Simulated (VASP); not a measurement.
GaAs: vibrations by perturbation theory with PBE

Crystal: GaAs.

```xyz
2
Lattice="0.0000 2.8728 2.8728 2.8728 0.0000 2.8728 2.8728 2.8728 0.0000" Properties=species:S:1:pos:R:3 pbc="T T T"
Ga    0.0000    0.0000    0.0000
As    1.4364    1.4364    1.4364
```

- Program: VASP 6.6.1
- Task: vibrations by perturbation theory
- Functional: PBE
- Potentials or basis: VASP PAW PBE potentials, release 64 (Ga_d, As)
- Cutoff: 500 eV
- k mesh: 16 × 16 × 16
- Occupations: gaussian, width 0.02 eV
- Spin: no spin polarisation
- Dipole correction: no
- Further INCAR settings: ALGO = Normal; EDIFF = 1e-08; IBRION = 8; NSW = 1

```
Highest phonon frequency at Γ, LO-TO splitting left out : 252 cm⁻¹
```

Phonon frequencies in cm⁻¹ (negative: imaginary):
| q point | frequencies |
| --- | --- |
| (0.000, 0.000, 0.000) | 0 0 0 252 252 252 |

It took 14 min on 1 thread of Oxide Virtual Turin-like Processor, with other jobs on the host, peak memory 0.84 GiB.
